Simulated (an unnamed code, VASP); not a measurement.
Two plane-wave programs on PtSe2

```
CELL_PARAMETERS angstrom
3.72865 0.00000 0.00000
-1.86433 3.22911 0.00000
0.00000 0.00000 5.27716
ATOMIC_POSITIONS crystal
Pt 0.00000 0.00000 0.00000
Se 0.33333 0.66667 0.24622
Se 0.66667 0.33333 0.75378
```

Alike in both runs: task single point; functional PBE-based screened hybrid with a share of 0.2 of exact exchange and HFSCREEN = 0.1; k mesh 6 × 6 × 2; occupations fermi-dirac, width 0.02 eV; no spin polarisation.

```csv
,VASP,unnamed code
version,VASP 6.6.1,unnamed code
potentials or method,"VASP PAW PBE potentials, release 64 (Pt, Se)",plane waves
plane-wave cutoff (eV),400,420
valence electrons in the cell,22,50
```

The unnamed code gave:

| Property | Result |
| --- | --- |
| pressure (GPa) | 0.1 |
| traceless stress, the component that is largest in VASP (GPa) | 0.32 |
| rms of the force components (eV/Å) | 0.113 |

Problem. Estimate VASP's values.

Solution. Pressure (GPa): -0.1; traceless stress, the component that is largest in VASP (GPa): 0.44; rms of the force components (eV/Å): 0.111.

VASP's potentials were made for PBE, not for PBE-based screened hybrid. Atom by atom the forces differ by 0.002 eV/Å (rms over components). VASP's potentials hold 22 valence electrons a cell and the unnamed code's 50, so a difference there can come from the potentials and not from the codes. The unnamed code's warnings: stress exchange threshold loose, stress scf threshold loose.

The k mesh is coarse, so the values compare programs but aren't converged. Spin-orbit coupling is off throughout.

Cost of the runs:

- unnamed code: 27 s of wall time on 4 threads of an Arm Neoverse N1, started by `dft run input.yaml --threads 4 --pin off --max-ram 3686MiB --backend cpu --events-out ev --progress --plain --runs-dir out`.

Each run was timed once on a host shared with other jobs, which can slow it. A time includes anything else that the run computed. The unnamed code was a development build.
